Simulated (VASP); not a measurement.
TaH:

```
Ta H
1.0
     3.02037    0.00000    0.00000
     0.00000    3.02037    0.00000
     0.00000    0.00000    5.58919
Ta H
2 2
Direct
  0.00000 0.50000 0.85482
  0.50000 0.00000 0.14518
  0.00000 0.50000 0.36906
  0.50000 0.00000 0.63094
```

The cell was generated, and may not be a known phase.

- Program: VASP 6.6.1
- Task: relaxation of cell and atoms
- Functional: PBE
- Potentials or basis: VASP PAW PBE potentials, release 64 (Ta_pv, H)
- Cutoff: 500 eV
- k mesh: 6 × 6 × 4
- Occupations: gaussian, width 0.2 eV
- Spin: no spin polarisation

At the start: pressure 1.8 GPa; volume 12.75 Å³/atom.

Task: How do energy, volume and symmetry change on relaxing?

Result: Over 26 steps the energy falls by 903.4 meV/atom and the volume is 10.19 Å³/atom (-20.1 %); space group P4/nmm (No. 129, to 0.1 Å) before and after.

The path:
```csv
step,energy change (eV),largest force (eV/Å),pressure (GPa),volume (Å³)
1,0.0000,3.3366,1.83,50.99
2,-1.0025,3.1053,-16.10,52.06
3,-1.8039,0.9864,-31.49,53.89
4,-2.1227,0.6554,-30.80,52.66
5,-2.7644,0.7541,-24.28,49.06
6,-1.1979,6.2443,24.56,42.37
7,-2.8532,1.0750,-21.90,48.21
8,-2.8674,1.6305,-18.51,47.38
9,-2.8691,1.4306,-19.74,47.66
10,-3.0606,1.2672,-18.09,46.59
11,-3.4747,0.4784,-10.42,43.46
12,-3.0304,3.1798,23.92,37.63
13,-3.5565,0.1566,-5.02,42.04
14,-3.5651,0.3084,-2.20,41.42
15,-3.5650,0.2476,-2.77,41.54
16,-3.5752,0.1593,-1.89,41.33
17,-3.5864,0.2234,0.33,40.86
18,-3.5865,0.2313,0.59,40.81
19,-3.5910,0.2254,0.37,40.83
20,-3.5975,0.2123,-0.22,40.88
21,-3.6019,0.1696,-0.06,40.84
22,-3.6094,0.1056,0.49,40.72
23,-3.6103,0.1215,0.75,40.66
24,-3.6129,0.0117,-0.73,40.94
25,-3.6129,0.0118,-0.71,40.93
26,-3.6138,0.0645,0.12,40.75
```

Final structure:
```
Ta H
1.0
     2.88848    0.00000    0.00000
     0.00000    2.88848    0.00000
     0.00000    0.00000    4.88430
Ta H
2 2
Direct
  0.00000 0.50000 0.75516
  0.50000 0.00000 0.24484
  0.00000 0.50000 0.32988
  0.50000 0.00000 0.67012
```

Caveat: the volume moved by over 15 % at a fixed basis, so the end points are rough; the relaxation stopped at a loose force limit of 0.08 eV/Å, so its end isn't a converged minimum.

The PBE cell relaxation behind this (4 atoms in its input) needed 7.1 min on one MPI rank of Intel Xeon 8481C. The command was `mpirun -np 1 vasp_std > vasp.out`. The host was shared, so the time is rough.
